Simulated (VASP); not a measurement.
# ZrSe2 (P-3m1) in VASP: relaxation of cell and atoms with r2SCAN

Aim: the relaxation of cell and atoms of ZrSe2 with r2SCAN.

Program: VASP 6.6.1. These are calculated values, not measurements. Logs are shortened: lines on timing, memory, paths and dates and some standing lists are left out, and cuts for length are marked.

## Step 1: The cell of the first run

The structure is trigonal, space group P-3m1 (No. 164). The conventional cell has a = 3.798 Å, b = 3.798 Å, c = 6.192 Å, α = 90.00°, β = 90.00°, γ = 120.00°. Within 3.5 Å of Zr (site symmetry -3m) lie 6 Se at 2.68 Å. Within 3.5 Å of Se (site symmetry 3m) lie 3 Zr at 2.68 Å.

## Step 2: Relaxation of cell and atoms, r2SCAN

POSCAR reads:

```
ZrSe2
1.0
    3.7980000000      0.0000000000      0.0000000000
   -1.8990000000      3.2891644836      0.0000000000
    0.0000000000      0.0000000000      6.1920000000
Zr Se
1 2
Direct
    0.0000000000      0.0000000000      0.0000000000
    0.3333333333      0.6666666667      0.2500000000
    0.6666666667      0.3333333333      0.7500000000
```

INCAR.step1 reads:

```
SYSTEM = ZrSe2
  PREC = Accurate
  ENCUT = 550
  ISMEAR = -1
  SIGMA = 0.1
  LREAL = .False.
  LASPH = .True.
  NELM = 120
  GGA = PE
  ALGO = Normal
  EDIFF = 1E-5
  LWAVE = .True.
  LCHARG = .False.
  GGA_COMPAT = .False.
  IBRION = 2
  ISIF = 3
  EDIFFG = -0.005
  NELMIN = 4
  NSW = 100
```

INCAR.step2 reads:

```
SYSTEM = ZrSe2
  PREC = Accurate
  ENCUT = 550
  EDIFF = 1E-7
  ISMEAR = -1
  SIGMA = 0.1
  LREAL = .False.
  LASPH = .True.
  NELM = 120
  ALGO = Normal
  ISIF = 3
  LWAVE = .False.
  LCHARG = .False.
  METAGGA = R2SCAN
  LMIXTAU = .True.
  IBRION = 2
  NSW = 100
  EDIFFG = -0.002
  ISTART = 1
  GGA_COMPAT = .False.
  NELMIN = 4
```

KPOINTS reads:

```
regular mesh
0
Gamma
  12 12 6
  0 0 0
```

Potentials or basis: VASP PAW PBE potentials, release 64 (Zr_sv, Se).

Run with:

```console
$ cat potpaw_PBE.64/Zr_sv/POTCAR potpaw_PBE.64/Se/POTCAR > POTCAR
$ cp INCAR.step1 INCAR
$ mpirun -np 1 vasp_std > vasp.out
$ cp INCAR.step2 INCAR
$ mpirun -np 1 vasp_std > vasp.out
```

OUTCAR:

```text
SYSTEM = ZrSe2
   PREC = Accurate
   ENCUT = 550
   EDIFF = 1E-7
   ISMEAR = -1
   LREAL = .False.
   LASPH = .True.
   NELM = 120
   ISIF = 3
   METAGGA = R2SCAN
   IBRION = 2
   NSW = 100
   EDIFFG = -0.002
   ISTART = 1
   NELMIN = 4

 ion  position               nearest neighbor table
   1  0.000  0.000  0.000-   2 2.68   3 2.68   3 2.68   2 2.68   3 2.68   2 2.68
   2  0.333  0.667  0.250-   1 2.68   1 2.68   1 2.68
   3  0.667  0.333  0.750-   1 2.68   1 2.68   1 2.68

  LATTYP: Found a hexagonal cell.
 ALAT       =     3.7980000000
 C/A-ratio  =     1.6303317536

  Lattice vectors:

 A1 = (   3.7980000000,   0.0000000000,   0.0000000000)
 A2 = (  -1.8990000000,   3.2891644836,   0.0000000000)
 A3 = (   0.0000000000,   0.0000000000,   6.1920000000)

Analysis of symmetry for initial positions (statically):
=====================================================================
 Subroutine PRICEL returns:
 Original cell was already a primitive cell.

 Routine SETGRP: Setting up the symmetry group for a
 hexagonal supercell.

 Subroutine GETGRP returns: Found 12 space group operations
 (whereof 12 operations were pure point group operations)
 out of a pool of 24 trial point group operations.

The static configuration has the point symmetry D_3d.

Analysis of symmetry for dynamics (positions and initial velocities):
=====================================================================
 Subroutine PRICEL returns:
 Original cell was already a primitive cell.

 Routine SETGRP: Setting up the symmetry group for a
 hexagonal supercell.

 Subroutine GETGRP returns: Found 12 space group operations
 (whereof 12 operations were pure point group operations)
 out of a pool of 24 trial point group operations.

The dynamic configuration has the point symmetry D_3d.

 Subroutine INISYM returns: Found 12 space group operations
 (whereof 12 operations are pure point group operations),
 and found     1 'primitive' translations

----------------------------------------------------------------------------------------

                                     Primitive cell

  volume of cell :      77.3520

  direct lattice vectors                    reciprocal lattice vectors
     3.798000000  0.000000000  0.000000000     0.263296472  0.152014289  0.000000000
    -1.899000000  3.289164484  0.000000000     0.000000000  0.304028578  0.000000000
     0.000000000  0.000000000  6.192000000     0.000000000  0.000000000  0.161498708

  length of vectors
     3.798000000  3.798000000  6.192000000     0.304028578  0.304028578  0.161498708

  position of ions in fractional coordinates (direct lattice)
     0.000000000  0.000000000  0.000000000
     0.333333333  0.666666667  0.250000000
     0.666666667  0.333333333  0.750000000

  ion indices of the primitive-cell ions
   primitive index   ion index
                 1           1
                 2           2
                 3           3

----------------------------------------------------------------------------------------

 KPOINTS: regular mesh

Automatic generation of k-mesh.
 Grid dimensions read from file:
 generate k-points for:   12   12    6

 Generating k-lattice:

  Cartesian coordinates                     Fractional coordinates (reciprocal lattice)
     0.021941373  0.012667857  0.000000000     0.083333333  0.000000000  0.000000000
     0.000000000  0.025335715  0.000000000     0.000000000  0.083333333  0.000000000
     0.000000000  0.000000000  0.026916451     0.000000000  0.000000000  0.166666667

  Length of vectors
     0.025335715  0.025335715  0.026916451

  Shift w.r.t. Gamma in fractional coordinates (k-lattice)
     0.000000000  0.000000000  0.000000000

 Subroutine IBZKPT returns following result:
 ===========================================

 Found    100 irreducible k-points:

 Following reciprocal coordinates:
            Coordinates               Weight
  0.000000  0.000000  0.000000      1.000000
  0.083333 -0.000000  0.000000      6.000000
  0.166667 -0.000000  0.000000      6.000000
  0.250000 -0.000000  0.000000      6.000000
  0.333333 -0.000000  0.000000      6.000000
  0.416667 -0.000000  0.000000      6.000000
[... 16 lines left out ...]
  0.166667 -0.000000  0.166667      6.000000
  0.000000  0.166667  0.166667      6.000000
 [... further k-points ...]
   k-points           NKPTS =    100   k-points in BZ     NKDIM =    100   number of bands    NBANDS=     16
   number of dos      NEDOS =    301   number of ions     NIONS =      3
   total plane-waves  NPLWV =  43200
   dimension x,y,z NGX =    30 NGY =   30 NGZ =   48
   dimension x,y,z NGXF=    60 NGYF=   60 NGZF=   96
   ions per type =               1   2
   NGX,Y,Z   is equivalent  to a cutoff of  13.13, 13.13, 12.89 a.u.
   NGXF,Y,Z  is equivalent  to a cutoff of  26.26, 26.26, 25.77 a.u.
 SYSTEM =  ZrSe2
   PREC   = accura    normal or accurate (medium, high low for compatibility)
   ISTART =      1    job   : 0-new  1-cont  2-samecut
   ICHARG =      0    charge: 1-file 2-atom 10-const
   ISPIN  =      1    spin polarized calculation?
   LNONCOLLINEAR =      F non collinear calculations
   LSORBIT =      F    spin-orbit coupling
   LASPH  =      T    aspherical Exc in radial PAW
   ENCUT  =  550.0 eV  40.42 Ry    6.36 a.u.   7.26  7.26 11.84*2*pi/ulx,y,z
   NELM   =    120;   NELMIN=  4; NELMDL=  0     # of ELM steps
   EDIFF  = 0.1E-06   stopping-criterion for ELM
   LREAL  =      F    real-space projection
   EDIFFG = -.2E-02   stopping-criterion for IOM
   NSW    =    100    number of steps for IOM
   IBRION =      2    ionic relax: 0-MD 1-quasi-New 2-CG
   NFREE  =      1    steps in history (QN), initial steepest desc. (CG)
   ISIF   =      3    stress and relaxation
   ISYM   =      2    0-nonsym 1-usesym 2-fastsym
   POTIM  = 0.5000    time-step for ionic-motion
   TEBEG  =    0.0;   TEEND  =   0.0 temperature during run
   PSTRESS=    0.0 pullay stress
   NELECT =      24.0000    total number of electrons
   NUPDOWN=      -1.0000    fix difference up-down
   EMIN   =  10.00;   EMAX   =-10.00  energy-range for DOS
   EFERMI =   0.00;   METHOD = LEGACY
   ISMEAR =    -1;   SIGMA  =   0.10  broadening in eV -4-tet -1-fermi 0-gaus
   EFERMI_NEDOS =   21; number of points for ismear=-14 and -15
   IALGO  =     38    algorithm
   IMIX   =      4    mixing-type and parameters
     AMIX     =   0.40;   BMIX     =  1.00
     AMIX_MAG =   1.60;   BMIX_MAG =  1.00
  volume/ion in A,a.u.               =      25.78       174.00
  Fermi-wavevector in a.u.,A,eV,Ry     =   1.108293  2.094371 16.712230  1.228314
  Thomas-Fermi vector in A             =   2.244819
   LORBIT       =      0    0 simple, 1 ext, 2 COOP (PROOUT), +10 PAW based schemes
   METAGGA = R2SCAN    functional components
   LHFCALC =     F    Hartree Fock is set to
   AEXX    =    0.0000 exact exchange contribution
   IVDW    =     0    specifies the selected vdW correction
   LEPSILON=     F    determine dielectric tensor
   LRPA    =     F    only Hartree local field effects (RPA)
 conjugate gradient relaxation of ions
 non-spin polarized calculation
  energy-cutoff  :      550.00
  volume of cell :       77.35
 maximum number of plane-waves:      2298
 NGX is ok and might be reduce to    30

--------------------------------------- Ionic step        1  -------------------------------------------

 number of electron      24.0000004 magnetization

 Free energy of the ion-electron system (eV)
  ---------------------------------------------------
  ext. energy  EPLUGINS =         0.00000000
  ---------------------------------------------------
  free energy    TOTEN  =       -56.10491798 eV

  energy without entropy =      -56.10322459  energy(sigma->0) =      -56.10407129

------------------------ aborting loop because EDIFF is reached ----------------------------------------

  FORCE on cell =-STRESS in cart. coord.  units (eV):
  Direction    XX          YY          ZZ          XY          YZ          ZX
  --------------------------------------------------------------------------------------
  -------------------------------------------------------------------------------------
  Total        0.5761983      0.5761983      0.9179009      0.0000000      0.0000000      0.0000000
  in kB       11.9346873     11.9346873     19.0123090      0.0000000      0.0000000      0.0000000
  external PRESSURE =      14.2938945 kB  Pullay stress =       0.0000000 kB
[... 92 lines left out ...]
  FREE ENERGIE OF THE ION-ELECTRON SYSTEM (eV)
  ---------------------------------------------------
  free  energy   TOTEN  =       -56.1110010713 eV

  energy  without entropy=      -56.1093322572  energy(sigma->0) =      -56.11016666

 E-fermi :   3.9630     XC(G=0):  -9.7514

 val. band max:        3.5995484714   @ k =   0.0000   0.0000   0.0000
 cond. band min:       4.3483726080   @ k =   0.5000  -0.0000   0.5000
 fundamental gap:      0.7488241366
 Fermi energy:         3.9629606572

 k-point     1 :       0.0000    0.0000    0.0000
  band No.  band energies     occupation
      1     -47.5421      2.00000
      2     -24.8723      2.00000
      3     -24.7662      2.00000
      4     -24.7662      2.00000
      5      -9.9107      2.00000
      6      -8.7108      2.00000
[... 433 lines left out ...]
      3     -24.8123      2.00000
      4     -24.7760      2.00000
      5      -9.6333      2.00000
      6      -8.7768      2.00000
[... 8 lines left out ...]
     15       6.1850      0.00000
     16       7.7355      0.00000

 [... further k-points ...]

[... ionic steps 4 to 11 ...]

--------------------------------------- Ionic step       12  -------------------------------------------

 number of electron      24.0000003 magnetization

------------------------ aborting loop because EDIFF is reached ----------------------------------------
[... 69 lines left out ...]
--------------------------------------- Ionic step       14  -------------------------------------------

 number of electron      24.0000003 magnetization

 Free energy of the ion-electron system (eV)
  ---------------------------------------------------
  ext. energy  EPLUGINS =         0.00000000
  ---------------------------------------------------
  free energy    TOTEN  =       -56.11586542 eV

  energy without entropy =      -56.11452617  energy(sigma->0) =      -56.11519579

 E-fermi :   3.8772     XC(G=0):  -9.6985

 val. band max:        3.5114830465   @ k =   0.0000   0.0000   0.0000
 cond. band min:       4.2739898277   @ k =   0.5000  -0.0000   0.5000
 fundamental gap:      0.7625067812
 Fermi energy:         3.8771785153

 k-point     1 :       0.0000    0.0000    0.0000
  band No.  band energies     occupation
      1     -47.6269      2.00000
      2     -24.9569      2.00000
      3     -24.8509      2.00000
      4     -24.8509      2.00000
      5      -9.9793      2.00000
      6      -8.7996      2.00000
[... 433 lines left out ...]
      3     -24.8968      2.00000
      4     -24.8607      2.00000
      5      -9.7051      2.00000
      6      -8.8611      2.00000
[... 8 lines left out ...]
     15       6.1009      0.00000
     16       7.6443      0.00000

 [... further k-points ...]

------------------------ aborting loop because EDIFF is reached ----------------------------------------

  FORCE on cell =-STRESS in cart. coord.  units (eV):
  Direction    XX          YY          ZZ          XY          YZ          ZX
  --------------------------------------------------------------------------------------
  -------------------------------------------------------------------------------------
  Total        0.0035709      0.0035709      0.0058078     -0.0000000     -0.0000000      0.0000000
  in kB        0.0709752      0.0709752      0.1154368     -0.0000000     -0.0000000      0.0000000
  external PRESSURE =       0.0857957 kB  Pullay stress =       0.0000000 kB
[... 18 lines left out ...]
  FREE ENERGIE OF THE ION-ELECTRON SYSTEM (eV)
  ---------------------------------------------------
  free  energy   TOTEN  =       -56.1158654159 eV

  energy  without entropy=      -56.1145261715  energy(sigma->0) =      -56.11519579

 reached required accuracy - stopping structural energy minimisation
```

It took 2 h on 1 thread of Oxide Virtual Turin-like, shared host; peak memory 0.3 GiB.

What came out:

```
Free energy                           : -56.1159 eV
Relaxed volume                        : 26.87 Å³/atom
Relaxed cell                          : a = 3.809 Å, b = 3.809 Å, c = 6.414 Å, α = 90.00°, β = 90.00°, γ = 120.00°
Space group after relaxing (to 0.1 Å) : P-3m1 (No. 164)
Energy gained by relaxing             : 3.6 meV/atom
Ionic steps                           : 14
Pressure after relaxing               : 0.0 GPa
Band gap on the k mesh                : 0.76 eV (least direct gap 1.43 eV)
```

Step by step:
```csv
step,energy change (eV),largest force (eV/Å),pressure (GPa),volume (Å³)
1,0.0000,0.1605,1.43,77.35
2,0.0020,0.2999,-1.56,79.96
3,-0.0061,0.0579,-0.01,78.55
4,-0.0070,0.0633,0.02,78.63
5,-0.0082,0.0813,0.11,78.89
6,-0.0091,0.0653,0.09,79.15
7,-0.0106,0.0174,0.05,79.94
8,-0.0096,0.0758,0.00,81.52
9,-0.0108,0.0161,0.04,80.45
10,-0.0109,0.0185,-0.14,80.77
11,-0.0109,0.0037,-0.07,80.64
12,-0.0109,0.0056,0.07,80.59
13,-0.0109,0.0016,0.01,80.61
14,-0.0109,0.0014,0.01,80.61
```

Final structure:
```cif
data_structure
_symmetry_space_group_name_H-M 'P 1'
_symmetry_Int_Tables_number 1
_cell_length_a 3.8094
_cell_length_b 3.8094
_cell_length_c 6.4140
_cell_angle_alpha 90.000
_cell_angle_beta 90.000
_cell_angle_gamma 120.000
_cell_volume 80.61
loop_
_atom_site_label
_atom_site_type_symbol
_atom_site_fract_x
_atom_site_fract_y
_atom_site_fract_z
_atom_site_occupancy
Zr1 Zr 0.00000 0.00000 0.00000 1
Se1 Se 0.33333 0.66667 0.24364 1
Se2 Se 0.66667 0.33333 0.75636 1
```

Caveat: semilocal functionals underestimate gaps, and a narrow one can read as zero; the PAW data sets were made with another functional, which shifts forces and pressure a little. Zero-point motion and thermal expansion aren't in these numbers.
